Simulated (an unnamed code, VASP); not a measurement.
One calculation of ZrH, two programs

```
Zr H
1.0
     3.17794    0.00000    0.00000
     0.00000    3.17794    0.00000
     0.00000    0.00000    4.94800
Zr H
2 2
Direct
  0.00000 0.50000 0.00000
  0.50000 0.00000 0.50000
  0.00000 0.00000 0.75000
  0.00000 0.00000 0.25000
```

Change from the starting cell: equal xx and yy strain of -2 %, crystal datasets.

Alike in both runs: task electric field gradients; functional PBEsol; k mesh 9 × 9 × 6; occupations fermi-dirac, width 0.02 eV; no spin polarisation.

|  | VASP | unnamed code |
| --- | --- | --- |
| version | VASP 6.6.1 | unnamed code |
| potentials or method | VASP PAW PBE potentials, release 64 (Zr_sv, H), cutoff 400 eV | all-electron PAW with datasets made for the crystal, scalar-relativistic |

```csv
,VASP,unnamed code,unnamed code less VASP
pressure (GPa),1.8,2.2,+0.37
"traceless stress, the component that is largest in VASP (GPa)",0.68,0.67,-0.011
size of Vzz on the site where it differs most (V/Å²),91.8,88.5,-3.32
```

VASP's potentials were made for PBE, not for PBEsol. The unnamed code ran all-electron here, and VASP with PAW potentials.

Time and hardware:

|  | VASP | unnamed code |
| --- | --- | --- |
| wall time | not given | 7.3 s |
| run on | 1 core | 1 thread |
| processor | Intel Xeon 8259CL | Intel Xeon 6975P-C (Granite Rapids) |
| launch command | `mpirun -np 1 vasp_std > vasp.out` | `dft run input.yaml --threads 1 --pin off --max-ram 4096MiB --backend cpu --events-out ev --progress --plain --runs-dir out` |

Each run was timed once on a host shared with other jobs, which can slow it. A time includes anything else that the run computed. The unnamed code was a development build.
